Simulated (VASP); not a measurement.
# BeH2 (P4mm) in VASP: relaxation of cell and atoms with PBE

Aim: the relaxation of cell and atoms of BeH2 with PBE.

Everything below comes from runs of VASP 6.6.1. Logs are shortened: lines on timing, memory, paths and dates and some standing lists are left out, and cuts for length are marked.

## Step 1: The cell of the first run

Symmetry: P4mm, No. 99, tetragonal system. The conventional cell has a = 3.913 Å, b = 3.913 Å, c = 2.918 Å, α = 90.00°, β = 90.00°, γ = 90.00°. Be (site symmetry 4mm) has 4 H at 1.39 Å within 1.9 Å. Be (site symmetry 4mm) has 4 H at 2.00 Å within 2.6 Å. H (site symmetry m) has 2 H at 1.25 Å and 1 Be at 1.39 Å within 1.7 Å.

The cell was generated, and may not be a known phase.

## Step 2: Relaxation of cell and atoms, PBE

File INCAR:

```
SYSTEM = BeH2
ALGO = Normal ; EDIFF = 1E-7
EDIFFG = -0.08 ; ENCUT = 600
GGA = PE ; GGA_COMPAT = .False.
IBRION = 2 ; ISIF = 3
ISMEAR = 0 ; LASPH = .True.
LCHARG = .False. ; LREAL = .False.
LWAVE = .False. ; NELM = 120
NELMIN = 4 ; NSW = 36
PREC = Accurate ; SIGMA = 0.15
```

File KPOINTS:

```
k-points
0
Gamma
  3 3 4
  0 0 0
```

File POSCAR:

```
BeH2
1.0
    3.9129236000      0.0000000000      0.0000000000
    0.0000000000      3.9129236000      0.0000000000
    0.0000000000      0.0000000000      2.9175915300
Be H
2 4
Direct
    0.0000000000      0.0000000000      0.0971827900
    0.5000000000      0.5000000000      0.9578305000
    0.1598865900      0.1598865900      0.7295261700
    0.8401134100      0.8401134100      0.7295261700
    0.8401134100      0.1598865900      0.7295261700
    0.1598865900      0.8401134100      0.7295261700
```

Potentials or basis: VASP PAW PBE potentials, release 64 (Be, H).

Started as:

```console
> cat potpaw_PBE.64/Be/POTCAR potpaw_PBE.64/H/POTCAR > POTCAR
> mpirun -np 1 vasp_std > vasp.out
```

OUTCAR:

```text
SYSTEM = BeH2
   EDIFF = 1E-7
   EDIFFG = -0.08
   ENCUT = 600
   GGA = PE
   IBRION = 2
   ISIF = 3
   ISMEAR = 0
   LASPH = .True.
   LREAL = .False.
   NELM = 120
   NELMIN = 4
   NSW = 36
   PREC = Accurate

 ion  position               nearest neighbor table
   1  0.000  0.000  0.097-   3 1.39   4 1.39   5 1.39   6 1.39
   2  0.500  0.500  0.958-
   3  0.160  0.160  0.730-   1 1.39
   4  0.840  0.840  0.730-   1 1.39
   5  0.840  0.160  0.730-   1 1.39
   6  0.160  0.840  0.730-   1 1.39

  LATTYP: Found a simple tetragonal cell.
 ALAT       =     3.9129236000
 C/A-ratio  =     0.7456295671

  Lattice vectors:

 A1 = (   3.9129236000,   0.0000000000,   0.0000000000)
 A2 = (   0.0000000000,   3.9129236000,   0.0000000000)
 A3 = (   0.0000000000,   0.0000000000,   2.9175915300)

Analysis of symmetry for initial positions (statically):
=====================================================================
 Subroutine PRICEL returns:
 Original cell was already a primitive cell.

 Routine SETGRP: Setting up the symmetry group for a
 simple tetragonal supercell.

 Subroutine GETGRP returns: Found  8 space group operations
 (whereof  8 operations were pure point group operations)
 out of a pool of 16 trial point group operations.

The static configuration has the point symmetry C_4v.

Analysis of symmetry for dynamics (positions and initial velocities):
=====================================================================
 Subroutine PRICEL returns:
 Original cell was already a primitive cell.

 Routine SETGRP: Setting up the symmetry group for a
 simple tetragonal supercell.

 Subroutine GETGRP returns: Found  8 space group operations
 (whereof  8 operations were pure point group operations)
 out of a pool of 16 trial point group operations.

The dynamic configuration has the point symmetry C_4v.

 Subroutine INISYM returns: Found  8 space group operations
 (whereof  8 operations are pure point group operations),
 and found     1 'primitive' translations

----------------------------------------------------------------------------------------

                                     Primitive cell

  volume of cell :      44.6712

  direct lattice vectors                    reciprocal lattice vectors
     3.912923600  0.000000000  0.000000000     0.255563385  0.000000000  0.000000000
     0.000000000  3.912923600  0.000000000     0.000000000  0.255563385  0.000000000
     0.000000000  0.000000000  2.917591530     0.000000000  0.000000000  0.342748459

  length of vectors
     3.912923600  3.912923600  2.917591530     0.255563385  0.255563385  0.342748459

  position of ions in fractional coordinates (direct lattice)
     0.000000000  0.000000000  0.097182790
     0.500000000  0.500000000  0.957830500
     0.159886590  0.159886590  0.729526170
     0.840113410  0.840113410  0.729526170
     0.840113410  0.159886590  0.729526170
     0.159886590  0.840113410  0.729526170

  ion indices of the primitive-cell ions
   primitive index   ion index
                 1           1
                 2           2
                 3           3
                 4           4
                 5           5
                 6           6

----------------------------------------------------------------------------------------

 KPOINTS: k-points

Automatic generation of k-mesh.
 Grid dimensions read from file:
 generate k-points for:    3    3    4

 Generating k-lattice:

  Cartesian coordinates                     Fractional coordinates (reciprocal lattice)
     0.085187795  0.000000000  0.000000000     0.333333333  0.000000000  0.000000000
     0.000000000  0.085187795  0.000000000     0.000000000  0.333333333  0.000000000
     0.000000000  0.000000000  0.085687115     0.000000000  0.000000000  0.250000000

  Length of vectors
     0.085187795  0.085187795  0.085687115

  Shift w.r.t. Gamma in fractional coordinates (k-lattice)
     0.000000000  0.000000000  0.000000000

 Subroutine IBZKPT returns following result:
 ===========================================

 Found      9 irreducible k-points:

 Following reciprocal coordinates:
            Coordinates               Weight
  0.000000  0.000000  0.000000      1.000000
  0.333333  0.000000  0.000000      4.000000
  0.333333  0.333333  0.000000      4.000000
  0.000000  0.000000  0.250000      2.000000
  0.333333  0.000000  0.250000      8.000000
  0.333333  0.333333  0.250000      8.000000
  0.000000  0.000000  0.500000      1.000000
  0.333333  0.000000  0.500000      4.000000
  0.333333  0.333333  0.500000      4.000000
   k-points           NKPTS =      9   k-points in BZ     NKDIM =      9   number of bands    NBANDS=      8
   number of dos      NEDOS =    301   number of ions     NIONS =      6
   total plane-waves  NPLWV =  24576
   dimension x,y,z NGX =    32 NGY =   32 NGZ =   24
   dimension x,y,z NGXF=    64 NGYF=   64 NGZF=   48
   ions per type =               2   4
   NGX,Y,Z   is equivalent  to a cutoff of  13.60, 13.60, 13.68 a.u.
   NGXF,Y,Z  is equivalent  to a cutoff of  27.19, 27.19, 27.35 a.u.
 SYSTEM =  BeH2
   PREC   = accura    normal or accurate (medium, high low for compatibility)
   ISTART =      0    job   : 0-new  1-cont  2-samecut
   ICHARG =      2    charge: 1-file 2-atom 10-const
   ISPIN  =      1    spin polarized calculation?
   LNONCOLLINEAR =      F non collinear calculations
   LSORBIT =      F    spin-orbit coupling
   LASPH  =      T    aspherical Exc in radial PAW
   ENCUT  =  600.0 eV  44.10 Ry    6.64 a.u.   7.82  7.82  5.83*2*pi/ulx,y,z
   NELM   =    120;   NELMIN=  4; NELMDL= -5     # of ELM steps
   EDIFF  = 0.1E-06   stopping-criterion for ELM
   LREAL  =      F    real-space projection
   EDIFFG = -.8E-01   stopping-criterion for IOM
   NSW    =     36    number of steps for IOM
   IBRION =      2    ionic relax: 0-MD 1-quasi-New 2-CG
   NFREE  =      1    steps in history (QN), initial steepest desc. (CG)
   ISIF   =      3    stress and relaxation
   ISYM   =      2    0-nonsym 1-usesym 2-fastsym
   POTIM  = 0.5000    time-step for ionic-motion
   TEBEG  =    0.0;   TEEND  =   0.0 temperature during run
   PSTRESS=    0.0 pullay stress
   NELECT =       8.0000    total number of electrons
   NUPDOWN=      -1.0000    fix difference up-down
   EMIN   =  10.00;   EMAX   =-10.00  energy-range for DOS
   EFERMI =   0.00;   METHOD = LEGACY
   ISMEAR =     0;   SIGMA  =   0.15  broadening in eV -4-tet -1-fermi 0-gaus
   EFERMI_NEDOS =   21; number of points for ismear=-14 and -15
   IALGO  =     38    algorithm
   IMIX   =      4    mixing-type and parameters
     AMIX     =   0.40;   BMIX     =  1.00
     AMIX_MAG =   1.60;   BMIX_MAG =  1.00
  volume/ion in A,a.u.               =       7.45        50.24
  Fermi-wavevector in a.u.,A,eV,Ry     =   0.922775  1.743792 11.585544  0.851513
  Thomas-Fermi vector in A             =   2.048339
   LORBIT       =      0    0 simple, 1 ext, 2 COOP (PROOUT), +10 PAW based schemes
   GGA     = PE    functional components
   LHFCALC =     F    Hartree Fock is set to
   AEXX    =    0.0000 exact exchange contribution
   IVDW    =     0    specifies the selected vdW correction
   LEPSILON=     F    determine dielectric tensor
   LRPA    =     F    only Hartree local field effects (RPA)
 conjugate gradient relaxation of ions
 non-spin polarized calculation
 Gauss-broadening in eV      SIGMA  =   0.15
  energy-cutoff  :      600.00
  volume of cell :       44.67
 maximum number of plane-waves:      1508
 NGX is ok and might be reduce to    32
   NGX = 15   NGY = 15   NGZ = 11

--------------------------------------- Ionic step        1  -------------------------------------------

 number of electron       7.9999999 magnetization

 Free energy of the ion-electron system (eV)
  ---------------------------------------------------
  ext. energy  EPLUGINS =         0.00000000
  ---------------------------------------------------
  free energy    TOTEN  =       -15.78749596 eV

  energy without entropy =      -15.78278180  energy(sigma->0) =      -15.78513888

------------------------ aborting loop because EDIFF is reached ----------------------------------------

  FORCE on cell =-STRESS in cart. coord.  units (eV):
  Direction    XX          YY          ZZ          XY          YZ          ZX
  --------------------------------------------------------------------------------------
  -------------------------------------------------------------------------------------
  Total       -0.9691588     -0.9691588     -0.1683883      0.0000000      0.0000000      0.0000000
  in kB      -34.7598824    -34.7598824     -6.0394215      0.0000000      0.0000000      0.0000000
  external PRESSURE =     -25.1863954 kB  Pullay stress =       0.0000000 kB
[... 101 lines left out ...]
  FREE ENERGIE OF THE ION-ELECTRON SYSTEM (eV)
  ---------------------------------------------------
  free  energy   TOTEN  =       -16.7751297910 eV

  energy  without entropy=      -16.7479670722  energy(sigma->0) =      -16.76154843

 E-fermi :   2.9983     XC(G=0):  -9.4209

 val. band max:        2.9224225440   @ k =   0.0000   0.0000   0.2500
 cond. band min:       3.1238297622   @ k =   0.3333   0.3333   0.5000
 fundamental gap:      0.2014072182
 Fermi energy:         2.9982655318

 k-point     1 :       0.0000    0.0000    0.0000
  band No.  band energies     occupation
      1      -8.6437      2.00000
      2      -3.1728      2.00000
      3      -3.1728      2.00000
      4       2.4050      2.00000
      5       3.9168      0.00000
      6       6.1901      0.00000
      7       8.0335      0.00000
      8       8.0335      0.00000
[... 78 lines left out ...]
 k-point     9 :       0.3333    0.3333    0.5000
  band No.  band energies     occupation
      1      -3.2976      2.00000
      2      -1.0956      2.00000
      3      -0.4457      2.00000
      4       1.2165      2.00000
      5       3.1238      0.23648
      6       4.3487      0.00000
      7       6.3748      0.00000
      8       8.2617      0.00000

[... ionic steps 4 to 17 ...]

--------------------------------------- Ionic step       18  -------------------------------------------

 number of electron       8.0000002 magnetization

------------------------ aborting loop because EDIFF is reached ----------------------------------------

  FORCE on cell =-STRESS in cart. coord.  units (eV):
  Direction    XX          YY          ZZ          XY          YZ          ZX
  --------------------------------------------------------------------------------------
  -------------------------------------------------------------------------------------
  Total       -0.4704856     -0.4704856     -0.0842619      0.0000000      0.0000000      0.0000000
  in kB      -20.3837453    -20.3837453     -3.6506405      0.0000000      0.0000000      0.0000000
  external PRESSURE =     -14.8060437 kB  Pullay stress =       0.0000000 kB
[... 65 lines left out ...]
  energy  without entropy=      -18.5044805747  energy(sigma->0) =      -18.51109200

--------------------------------------- Ionic step       20  -------------------------------------------

 number of electron       8.0000001 magnetization

 Free energy of the ion-electron system (eV)
  ---------------------------------------------------
  ext. energy  EPLUGINS =         0.00000000
  ---------------------------------------------------
  free energy    TOTEN  =       -18.52749129 eV

  energy without entropy =      -18.51509487  energy(sigma->0) =      -18.52129308

 E-fermi :   2.9147     XC(G=0):  -9.3709

 val. band max:        2.5575724472   @ k =   0.0000   0.0000   0.0000
 cond. band min:       2.9310783172   @ k =   0.3333   0.3333   0.5000
 fundamental gap:      0.3735058700
 Fermi energy:         2.9146739618

 k-point     1 :       0.0000    0.0000    0.0000
  band No.  band energies     occupation
      1      -8.6367      2.00000
      2      -3.1340      2.00000
      3      -3.1340      2.00000
      4       2.5576      1.99924
      5       4.0468      0.00000
      6       6.2499      0.00000
      7       8.1805      0.00000
      8       8.1805      0.00000
[... 119 lines left out ...]
  FREE ENERGIE OF THE ION-ELECTRON SYSTEM (eV)
  ---------------------------------------------------
  free  energy   TOTEN  =       -18.5274912862 eV

  energy  without entropy=      -18.5150948726  energy(sigma->0) =      -18.52129308

 reached required accuracy - stopping structural energy minimisation
```

Run time: 2.4 min. Hardware: 1 thread of Intel Xeon 8481C, shared host; peak memory 0.16 GiB.

What came out:

```
Free energy                           : -18.5275 eV
Relaxed volume                        : 6.12 Å³/atom
Relaxed cell                          : a = 3.943 Å, b = 3.943 Å, c = 2.360 Å, α = 90.00°, β = 90.00°, γ = 90.00°
Space group after relaxing (to 0.1 Å) : P4mm (No. 99)
Energy gained by relaxing             : 456.7 meV/atom
Ionic steps                           : 20
Pressure after relaxing               : 0.2 GPa
Largest force after relaxing          : 0.073 eV/Å
Band gap on the k mesh                : zero (bands 4 and 5 overlap by 0.16 eV)
```

Forces on the atoms (eV/Å):
```
Be   0.000  0.000 -0.063
Be   0.000  0.000 -0.073
H    0.007  0.007  0.034
H   -0.007 -0.007  0.034
H   -0.007  0.007  0.034
H    0.007 -0.007  0.034
```

Step by step:
```tsv
step	energy change (eV)	largest force (eV/Å)	pressure (GPa)	volume (Å³)
1	0.0000	1.9227	-2.52	44.67
2	-0.5868	1.1092	-7.77	43.92
3	-0.9876	1.1209	-10.48	43.03
4	-1.4089	1.1410	-10.09	41.28
5	-1.7889	1.3068	2.54	36.21
6	-1.7940	1.0611	0.29	36.83
7	-2.4929	0.8805	3.98	34.27
8	-2.5480	0.8174	5.63	33.60
9	-2.4942	0.8137	10.58	32.19
10	-2.5550	0.7900	7.03	33.18
11	-2.6944	0.2831	0.75	34.99
12	-2.6953	0.2776	0.28	35.16
13	-2.7045	0.1956	0.31	35.29
14	-2.7093	0.1210	0.39	35.48
15	-2.7139	0.1078	0.12	35.69
16	-2.7230	0.0989	-0.67	36.33
17	-2.7234	0.1978	-2.30	37.61
18	-2.7260	0.1404	-1.48	36.98
19	-2.7302	0.1203	-1.08	36.91
20	-2.7400	0.0730	0.15	36.69
```

Final structure:
```
CELL_PARAMETERS angstrom
3.94296 0.00000 0.00000
0.00000 3.94296 0.00000
0.00000 0.00000 2.36000
ATOMIC_POSITIONS crystal
Be 0.00000 0.00000 0.00002
Be 0.50000 0.50000 0.00092
H 0.24990 0.24990 0.74305
H 0.75010 0.75010 0.74305
H 0.75010 0.24990 0.74305
H 0.24990 0.75010 0.74305
```

Caveat: the k points lie up to 0.67 Å⁻¹ apart in the final cell; the volume moved by over 15 % at a fixed basis, so the end points are rough; the relaxation stopped at a loose force limit of 0.08 eV/Å, so its end isn't a converged minimum.

The gap in the log of VASP goes by the Fermi energy; the results here count the filled bands.